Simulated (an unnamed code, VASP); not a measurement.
## One calculation of OsF2, two programs

```
CELL_PARAMETERS angstrom
2.62141 0.00000 0.00000
-1.31071 2.27021 0.00000
0.00000 0.00000 30.75176
ATOMIC_POSITIONS crystal
Os 0.33333 0.66667 0.29267
F 0.66667 0.33333 0.34849
F 0.66667 0.33333 0.23684
```

Alike in both runs: task single point; functional PBE; k mesh 12 × 12 × 1; occupations fermi-dirac, width 0.02 eV; no spin polarisation.

|  | VASP | unnamed code |
| --- | --- | --- |
| version | VASP 6.6.1 | unnamed code |
| potentials or method | VASP PAW PBE potentials, release 64 (Os, F) | plane waves, PAW |
| plane-wave cutoff (eV) | 520 | 420 |
| valence electrons in the cell | 22 | 30 |

|  | VASP | unnamed code | unnamed code less VASP |
| --- | --- | --- | --- |
| rms of the force components (eV/Å) | 0.219 | 0.192 | -0.0268 |

Atom by atom the forces differ by 0.027 eV/Å (rms over components). VASP's potentials hold 22 valence electrons a cell and the unnamed code's 30, so a difference there can come from the potentials and not from the codes. The unnamed code's warnings: xc potential rough in thin density.

Neither program's run includes spin-orbit coupling.

Run times:

- unnamed code: 5.1 s of wall time on 2 threads of an AMD EPYC 7R13 (Zen 3), started by `dft run input.yaml --threads 2 --pin off --max-ram 29491MiB --backend cpu --events-out ev --progress --plain --runs-dir out`.

Each run was timed once on a shared host, so it is rough. A run may also have computed things that aren't shown. The unnamed code was a development build. These times show the scale of the cost.
